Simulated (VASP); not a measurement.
Set up this calculation in VASP 6.6.1, as the native input.

* Task: single point
* Functional: PBE
* Potentials or basis: VASP PAW PBE potentials, release 64 (Li_sv, Y_sv, Al)
* Cutoff: 520 eV
* k mesh: 12 × 12 × 8
* Occupations: gaussian, width 0.1 eV
* Spin: no spin polarisation
* Dipole correction: no
* Further INCAR settings: ALGO = Fast; EDIFF = 1e-06; NBANDS = 22

The structure of Li2YAl3 lies in POSCAR:

```
Li2YAl3
1.0
    5.1127978443      0.0000000000      0.0000000000
   -2.5563989222      4.4278128176      0.0000000000
    0.0000000000      0.0000000000      5.7583186069
Li Y Al
2 1 3
Direct
    0.3333333333      0.6666666667      0.0000000000
    0.6666666667      0.3333333333      0.0000000000
    0.0000000000      0.0000000000      0.5000000000
    0.3333333333      0.6666666667      0.5000000000
    0.6666666667      0.3333333333      0.5000000000
    0.0000000000      0.0000000000      0.0000000000
```

The cell was generated, and may not be a known phase.

These files were run (other wordings do the same):

INCAR

```
SYSTEM = Li2YAl3
PREC = Accurate
ENCUT = 520
EDIFF = 1E-6
ISMEAR = 0
SIGMA = 0.1
LREAL = .FALSE.
LASPH = .TRUE.
NELM = 80
ALGO = Fast
ISIF = 2
LWAVE = .FALSE.
LCHARG = .TRUE.
GGA = PE
LELF = .TRUE.
LVHAR = .TRUE.
NBANDS = 22
```

KPOINTS

```
Automatic mesh
0
G
  12 12 8
  0 0 0
```

Potentials or basis: VASP PAW PBE potentials, release 64 (Li_sv, Y_sv, Al).

Command:

```bash
$ cat potpaw_PBE.64/Li_sv/POTCAR potpaw_PBE.64/Y_sv/POTCAR potpaw_PBE.64/Al/POTCAR > POTCAR
$ mpirun -np 1 vasp_std > vasp.out
```

It gave:

| Quantity | Value |
| --- | --- |
| Band gap on the k mesh | zero (bands 13 and 14 overlap by 0.84 eV) |

It took 6.1 min on 1 thread of Intel(R) Xeon(R) 6975P-C (Granite Rapids), on a shared host, peak memory 0.48 GiB.
